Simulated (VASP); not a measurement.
HC6, 14 atoms in the cell. The cell holds a wire or tube with vacuum around it, 14 atoms: a = 4.889 Å, b = 8.869 Å, c = 22.747 Å, α = 90.00°, β = 90.00°, γ = 97.92°. 

| Item | Value |
| --- | --- |
| Program | VASP 6.6.1 |
| Task | single point |
| Functional | LDA |
| Potentials or basis | VASP PAW LDA potentials, release 64 (C, H) |
| Cutoff | 520 eV |
| k mesh | 6 × 3 × 1 |
| Occupations | gaussian, width 0.1 eV |
| Spin | no spin polarisation |
| Dipole correction | yes |
| Further INCAR settings | ALGO = Normal; EDIFF = 1e-07; NBANDS = 38 |

Potentials or basis: VASP PAW LDA potentials, release 64 (C, H).

Launch:

```bash
$ cat potpaw_LDA.64/C/POTCAR potpaw_LDA.64/H/POTCAR > POTCAR
$ mpirun -np 1 vasp_std > vasp.out
```

Hardware: 1 thread of Intel(R) Xeon(R) Platinum 8488C (Sapphire Rapids), on a shared host.

Task: How long does it take, and how much memory?

Result: It took 10 min on 1 thread of Intel(R) Xeon(R) Platinum 8488C (Sapphire Rapids) (shared host), peak memory 0.79 GiB. Counts: scf iterations 33, k points 10.
